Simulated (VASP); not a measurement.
# SrCl2 (Fm-3m) in VASP: single point with r2SCAN

Aim: the single point of SrCl2 with r2SCAN.

All numbers are computed with VASP 6.6.1; they aren't measurements. Logs are shortened: lines on timing, memory, paths and dates and some standing lists are left out, and cuts for length are marked.

### Step 1. The cell of the first run

Symmetry: Fm-3m, No. 225, cubic system. Conventional cell: a = 6.860 Å, b = 6.860 Å, c = 6.860 Å, α = 90.00°, β = 90.00°, γ = 90.00°. Within 3.9 Å of Sr (site symmetry m-3m) lie 8 Cl at 2.97 Å. Cl (site symmetry -43m) has 4 Sr at 2.97 Å and 6 Cl at 3.43 Å within 3.9 Å.

### Step 2. Single point, r2SCAN

POSCAR

```
SrCl2
1.0
    0.0000000000      3.4300760000      3.4300760000
    3.4300760000      0.0000000000      3.4300760000
    3.4300760000      3.4300760000      0.0000000000
Sr Cl
1 2
Direct
    0.0000000000      0.0000000000      0.0000000000
    0.2500000000      0.2500000000      0.2500000000
    0.7500000000      0.7500000000      0.7500000000
```

INCAR.step1

```
PREC = Accurate
ENCUT = 550
ISMEAR = 0
SIGMA = 0.0433
LREAL = F
LASPH = T
NELM = 120
NBANDS = 19
GGA = PE
ALGO = Normal
EDIFF = 1E-5
LWAVE = T
LCHARG = F
GGA_COMPAT = F
```

INCAR.step2

```
PREC = Accurate
ENCUT = 550
EDIFF = 1E-6
ISMEAR = 0
SIGMA = 0.0433
LREAL = F
LASPH = T
NELM = 120
ALGO = Normal
ISIF = 2
LWAVE = F
LCHARG = F
METAGGA = R2SCAN
LMIXTAU = T
NBANDS = 19
ISTART = 1
GGA_COMPAT = F
```

KPOINTS

```
Automatic mesh
0
Gamma
  7 7 7
```

Potentials or basis: VASP PAW PBE potentials, release 64 (Sr_sv, Cl).

Command:

```console
cat potpaw_PBE.64/Sr_sv/POTCAR potpaw_PBE.64/Cl/POTCAR > POTCAR
cp INCAR.step1 INCAR
mpirun -np 1 vasp_std > vasp.out
cp INCAR.step2 INCAR
mpirun -np 1 vasp_std > vasp.out
```

OUTCAR:

```text
PREC = Accurate
   ENCUT = 550
   EDIFF = 1E-6
   ISMEAR = 0
   LREAL = F
   LASPH = T
   NELM = 120
   ISIF = 2
   METAGGA = R2SCAN
   ISTART = 1

 ion  position               nearest neighbor table
   1  0.000  0.000  0.000-   3 2.97   3 2.97   3 2.97   2 2.97   3 2.97   2 2.97   2 2.97   2 2.97

   2  0.250  0.250  0.250-   1 2.97   1 2.97   1 2.97   1 2.97
   3  0.750  0.750  0.750-   1 2.97   1 2.97   1 2.97   1 2.97

  LATTYP: Found a face centered cubic cell.
 ALAT       =     6.8601520000

  Lattice vectors:

 A1 = (   0.0000000000,   3.4300760000,   3.4300760000)
 A2 = (   3.4300760000,   0.0000000000,   3.4300760000)
 A3 = (   3.4300760000,   3.4300760000,   0.0000000000)

Analysis of symmetry for initial positions (statically):
=====================================================================
 Subroutine PRICEL returns:
 Original cell was already a primitive cell.

 Routine SETGRP: Setting up the symmetry group for a
 face centered cubic supercell.

 Subroutine GETGRP returns: Found 48 space group operations
 (whereof 48 operations were pure point group operations)
 out of a pool of 48 trial point group operations.

The static configuration has the point symmetry O_h .

Analysis of symmetry for dynamics (positions and initial velocities):
=====================================================================
 Subroutine PRICEL returns:
 Original cell was already a primitive cell.

 Routine SETGRP: Setting up the symmetry group for a
 face centered cubic supercell.

 Subroutine GETGRP returns: Found 48 space group operations
 (whereof 48 operations were pure point group operations)
 out of a pool of 48 trial point group operations.

The dynamic configuration has the point symmetry O_h .

 Subroutine INISYM returns: Found 48 space group operations
 (whereof 48 operations are pure point group operations),
 and found     1 'primitive' translations

----------------------------------------------------------------------------------------

                                     Primitive cell

  volume of cell :      80.7126

  direct lattice vectors                    reciprocal lattice vectors
     0.000000000  3.430076000  3.430076000    -0.145769365  0.145769365  0.145769365
     3.430076000  0.000000000  3.430076000     0.145769365 -0.145769365  0.145769365
     3.430076000  3.430076000  0.000000000     0.145769365  0.145769365 -0.145769365

  length of vectors
     4.850859999  4.850859999  4.850859999     0.252479946  0.252479946  0.252479946

  position of ions in fractional coordinates (direct lattice)
     0.000000000  0.000000000  0.000000000
     0.250000000  0.250000000  0.250000000
     0.750000000  0.750000000  0.750000000

  ion indices of the primitive-cell ions
   primitive index   ion index
                 1           1
                 2           2
                 3           3

----------------------------------------------------------------------------------------

 KPOINTS: Automatic mesh

Automatic generation of k-mesh.
 Grid dimensions read from file:
 generate k-points for:    7    7    7

 Generating k-lattice:

  Cartesian coordinates                     Fractional coordinates (reciprocal lattice)
    -0.020824195  0.020824195  0.020824195     0.142857143  0.000000000  0.000000000
     0.020824195 -0.020824195  0.020824195     0.000000000  0.142857143  0.000000000
     0.020824195  0.020824195 -0.020824195     0.000000000  0.000000000  0.142857143

  Length of vectors
     0.036068564  0.036068564  0.036068564

  Shift w.r.t. Gamma in fractional coordinates (k-lattice)
     0.000000000  0.000000000  0.000000000

 Subroutine IBZKPT returns following result:
 ===========================================

 Found     20 irreducible k-points:

 Following reciprocal coordinates:
            Coordinates               Weight
  0.000000  0.000000  0.000000      1.000000
  0.142857  0.000000  0.000000      8.000000
  0.285714  0.000000  0.000000      8.000000
  0.428571  0.000000  0.000000      8.000000
  0.142857  0.142857  0.000000      6.000000
  0.285714  0.142857  0.000000     24.000000
[... 12 lines left out ...]
 -0.428571  0.428571  0.142857     24.000000
 -0.285714  0.428571  0.142857     24.000000
   k-points           NKPTS =     20   k-points in BZ     NKDIM =     20   number of bands    NBANDS=     19
   number of dos      NEDOS =    301   number of ions     NIONS =      3
   total plane-waves  NPLWV =  64000
   dimension x,y,z NGX =    40 NGY =   40 NGZ =   40
   dimension x,y,z NGXF=    80 NGYF=   80 NGZF=   80
   ions per type =               1   2
   NGX,Y,Z   is equivalent  to a cutoff of  13.71, 13.71, 13.71 a.u.
   NGXF,Y,Z  is equivalent  to a cutoff of  27.42, 27.42, 27.42 a.u.
 SYSTEM =  unknown system
   PREC   = accura    normal or accurate (medium, high low for compatibility)
   ISTART =      1    job   : 0-new  1-cont  2-samecut
   ICHARG =      0    charge: 1-file 2-atom 10-const
   ISPIN  =      1    spin polarized calculation?
   LNONCOLLINEAR =      F non collinear calculations
   LSORBIT =      F    spin-orbit coupling
   LASPH  =      T    aspherical Exc in radial PAW
   ENCUT  =  550.0 eV  40.42 Ry    6.36 a.u.   9.28  9.28  9.28*2*pi/ulx,y,z
   NELM   =    120;   NELMIN=  2; NELMDL=  0     # of ELM steps
   EDIFF  = 0.1E-05   stopping-criterion for ELM
   LREAL  =      F    real-space projection
   EDIFFG = 0.1E-04   stopping-criterion for IOM
   NSW    =      0    number of steps for IOM
   IBRION =     -1    ionic relax: 0-MD 1-quasi-New 2-CG
   NFREE  =      0    steps in history (QN), initial steepest desc. (CG)
   ISIF   =      2    stress and relaxation
   ISYM   =      2    0-nonsym 1-usesym 2-fastsym
   POTIM  = 0.5000    time-step for ionic-motion
   TEBEG  =    0.0;   TEEND  =   0.0 temperature during run
   PSTRESS=    0.0 pullay stress
   NELECT =      24.0000    total number of electrons
   NUPDOWN=      -1.0000    fix difference up-down
   EMIN   =  10.00;   EMAX   =-10.00  energy-range for DOS
   EFERMI =   0.00;   METHOD = LEGACY
   ISMEAR =     0;   SIGMA  =   0.04  broadening in eV -4-tet -1-fermi 0-gaus
   EFERMI_NEDOS =   21; number of points for ismear=-14 and -15
   IALGO  =     38    algorithm
   IMIX   =      4    mixing-type and parameters
     AMIX     =   0.40;   BMIX     =  1.00
     AMIX_MAG =   1.60;   BMIX_MAG =  1.00
  volume/ion in A,a.u.               =      26.90       181.56
  Fermi-wavevector in a.u.,A,eV,Ry     =   1.092693  2.064890 16.245058  1.193978
  Thomas-Fermi vector in A             =   2.228964
   LORBIT       =      0    0 simple, 1 ext, 2 COOP (PROOUT), +10 PAW based schemes
   METAGGA = R2SCAN    functional components
   LHFCALC =     F    Hartree Fock is set to
   AEXX    =    0.0000 exact exchange contribution
   IVDW    =     0    specifies the selected vdW correction
   LEPSILON=     F    determine dielectric tensor
   LRPA    =     F    only Hartree local field effects (RPA)
 non-spin polarized calculation
 Gauss-broadening in eV      SIGMA  =   0.04
  energy-cutoff  :      550.00
  volume of cell :       80.71
 maximum number of plane-waves:      2421
 NGX is ok and might be reduce to    40

 number of electron      24.0000000 magnetization

 Free energy of the ion-electron system (eV)
  ---------------------------------------------------
  ext. energy  EPLUGINS =         0.00000000
  ---------------------------------------------------
  free energy    TOTEN  =       -35.65849544 eV

  energy without entropy =      -35.65849544  energy(sigma->0) =      -35.65849544

 E-fermi :   0.2761     XC(G=0):  -9.0045

 val. band max:        0.0843969388   @ k =  -0.4286   0.4286   0.0000
 cond. band min:       6.1520568254   @ k =   0.4286   0.4286   0.0000
 fundamental gap:      6.0676598866
 Fermi energy:         0.2760981060

 k-point     1 :       0.0000    0.0000    0.0000
  band No.  band energies     occupation
      1     -33.6649      2.00000
      2     -15.0580      2.00000
      3     -15.0580      2.00000
      4     -15.0580      2.00000
      5     -13.9312      2.00000
      6     -12.9462      2.00000
[... 11 lines left out ...]
     18       9.8330      0.00000
     19      10.4959      0.00000

 k-point     2 :       0.1429    0.0000    0.0000
  band No.  band energies     occupation
      1     -33.6640      2.00000
      2     -15.1745      2.00000
      3     -15.0614      2.00000
      4     -15.0614      2.00000
      5     -13.7614      2.00000
      6     -12.9967      2.00000
[... 11 lines left out ...]
     18       9.7180      0.00000
     19      10.8012      0.00000

 k-point     3 :       0.2857    0.0000    0.0000
  band No.  band energies     occupation
      1     -33.6620      2.00000
      2     -15.3597      2.00000
      3     -15.0689      2.00000
      4     -15.0689      2.00000
      5     -13.5111      2.00000
      6     -13.0469      2.00000
[... 11 lines left out ...]
     18       9.6070      0.00000
     19      10.5137      0.00000

 k-point     4 :       0.4286    0.0000    0.0000
  band No.  band energies     occupation
      1     -33.6605      2.00000
      2     -15.4691      2.00000
      3     -15.0750      2.00000
      4     -15.0750      2.00000
      5     -13.4711      2.00000
      6     -12.9567      2.00000
[... 319 lines left out ...]
     18      10.1837      0.00000
     19      10.6334      0.00000

 k-point    19 :      -0.4286    0.4286    0.1429
  band No.  band energies     occupation
      1     -33.6590      2.00000
      2     -15.4894      2.00000
      3     -15.1995      2.00000
      4     -15.0981      2.00000
      5     -13.2085      2.00000
      6     -13.0220      2.00000
[... 11 lines left out ...]
     18      10.3583      0.00000
     19      11.1497      0.00000

 k-point    20 :      -0.2857    0.4286    0.1429
  band No.  band energies     occupation
      1     -33.6588      2.00000
      2     -15.3980      2.00000
      3     -15.3177      2.00000
      4     -15.0969      2.00000
      5     -13.1439      2.00000
      6     -13.0589      2.00000
[... 11 lines left out ...]
     18      10.6894      0.00000
     19      11.2385      0.00000

------------------------ aborting loop because EDIFF is reached ----------------------------------------

  FORCE on cell =-STRESS in cart. coord.  units (eV):
  Direction    XX          YY          ZZ          XY          YZ          ZX
  --------------------------------------------------------------------------------------
  -------------------------------------------------------------------------------------
  Total        1.3049386      1.3049386      1.3049386     -0.0000000      0.0000000     -0.0000000
  in kB       25.9035590     25.9035590     25.9035590     -0.0000000      0.0000000     -0.0000000
  external PRESSURE =      25.9035590 kB  Pullay stress =       0.0000000 kB

 VOLUME and BASIS-vectors are now :
 -----------------------------------------------------------------------------
  energy-cutoff  :      550.00
  volume of cell :       80.71
      direct lattice vectors                 reciprocal lattice vectors
     0.000000000  3.430076000  3.430076000    -0.145769365  0.145769365  0.145769365
     3.430076000  0.000000000  3.430076000     0.145769365 -0.145769365  0.145769365
     3.430076000  3.430076000  0.000000000     0.145769365  0.145769365 -0.145769365

 POSITION                                       TOTAL-FORCE (eV/Angst)
 -----------------------------------------------------------------------------------
      0.00000      0.00000      0.00000         0.000000      0.000000     -0.000000
      1.71504      1.71504      1.71504        -0.000000     -0.000000     -0.000000
      5.14511      5.14511      5.14511         0.000000      0.000000      0.000000
 -----------------------------------------------------------------------------------
    total drift:                               -0.000000     -0.000000      0.000000

  FREE ENERGIE OF THE ION-ELECTRON SYSTEM (eV)
  ---------------------------------------------------
  free  energy   TOTEN  =       -35.6584954366 eV

  energy  without entropy=      -35.6584954366  energy(sigma->0) =      -35.65849544
```

It took 2.6 min on 1 thread of Intel Xeon (Emerald Rapids), shared host; peak memory 0.26 GiB.

Results:

- Free energy: -35.6585 eV
- Pressure: 2.6 GPa
- Band gap on the k mesh: 6.07 eV (least direct gap 6.18 eV)

Levels at points of the mesh, in eV from the valence-band top:
```
           k point  band 8  band 9  band 10  band 11  band 12  band 13  band 14  band 15  band 16  band 17
(0.00, 0.00, 0.00)   -2.30   -2.30    -0.33    -0.33    -0.33     6.20     6.70     6.70     9.75     9.75
```

Caveat: the PAW data sets were made with another functional, which shifts forces and pressure a little; an odd mesh through Γ misses points on the zone boundary, where band edges can lie.
